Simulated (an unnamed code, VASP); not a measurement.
# Two plane-wave programs on WS2

The input INCAR:

```
ALGO = Normal
EDIFF = 1E-7
ENCUT = 520
GGA = PE
ISIF = 2
ISMEAR = 0
KPAR = 2
LASPH = True
LCHARG = False
LREAL = False
LWAVE = False
NBANDS = 35
NELM = 100
PREC = Accurate
SIGMA = 0.05
```

The input KPOINTS:

```
k-points
0
Gamma
  12 12 4
```

Contents of POSCAR:

```
WS2
1.0
    3.1799996605      0.0000000000      0.0000000000
   -1.5899998303      2.7539604900      0.0000000000
    0.0000000000      0.0000000000     12.5000000000
W S
2 4
Direct
    0.2957971253      0.6618674221      0.2558530329
    0.6968541096      0.4102717716      0.7361535109
    0.3856754883      0.6651580109      0.6309670777
    0.6482525192      0.2909712660      0.1172936044
    0.3487047825      0.6796746301      0.8755981610
    0.6247159752      0.2920568993      0.3841346131
```

Input for the unnamed code:

```yaml
crystal:
  lattice:
    - [3.1799996605, 0.0, 0.0]
    - [-1.5899998303, 2.75396049, 0.0]
    - [0.0, 0.0, 12.5]
  atoms:
    - { symbol: W, position: [0.2957971253, 0.6618674221, 0.2558530329] }
    - { symbol: W, position: [0.6968541096, 0.4102717716, 0.7361535109] }
    - { symbol: S, position: [0.3856754883, 0.6651580109, 0.6309670777] }
    - { symbol: S, position: [0.6482525192, 0.290971266, 0.1172936044] }
    - { symbol: S, position: [0.3487047825, 0.6796746301, 0.875598161] }
    - { symbol: S, position: [0.6247159752, 0.2920568993, 0.3841346131] }
basis:
  ecutwfc: 420
kpoints:
  mp_grid: { grid: [12, 12, 4] }
hamiltonian:
  xc: pbe
scf:
  occupations: { method: gaussian, width: 0.05 }
output:
  forces: true
  stress: true
  eigenvalues: true
  write_density: true
  write_potential: true
  elf: true
  volumetric_format: npy
```

Change from the starting cell: all atoms moved at random (sigma 0.1 Å a component).

Alike in both runs: task single point; functional PBE; k mesh 12 × 12 × 4; occupations gaussian, width 0.05 eV; no spin polarisation.

|  | VASP | unnamed code |
| --- | --- | --- |
| version | VASP 6.6.1 | unnamed code |
| potentials or method | VASP PAW PBE potentials, release 64 (W_sv, S) | scalar-relativistic, plane waves, PAW |
| plane-wave cutoff (eV) | 520 | 420 |
| valence electrons in the cell | 52 | 52 |

```tsv
	VASP	unnamed code	unnamed code less VASP
gap on the k mesh at the Fermi level (eV)	0.21	0.19	-0.017
least direct gap on the mesh (eV)	0.48	0.47	-0.011
pressure (GPa)	5.1	5.2	+0.08
traceless stress, the component that is largest in VASP (GPa)	9.56	9.62	+0.060
rms of the force components (eV/Å)	3.566	3.576	+0.0099
```

Atom by atom the forces differ by 0.013 eV/Å (rms over components). The functional is the same, so the differences come from potentials, cutoffs and numerics.

Neither program's run includes spin-orbit coupling.

Cost of the runs:

- unnamed code: 92 s of wall time on 2 threads of an Intel Xeon Platinum 8259CL (Skylake/Cascade Lake), started by `dft run input.yaml --threads 2 --pin off --max-ram 5120MiB --backend cpu --events-out ev --progress --plain --runs-dir out`.

Each run was timed once on a shared host, so it is rough. A run may also have computed things that aren't shown. The unnamed code was a development build.
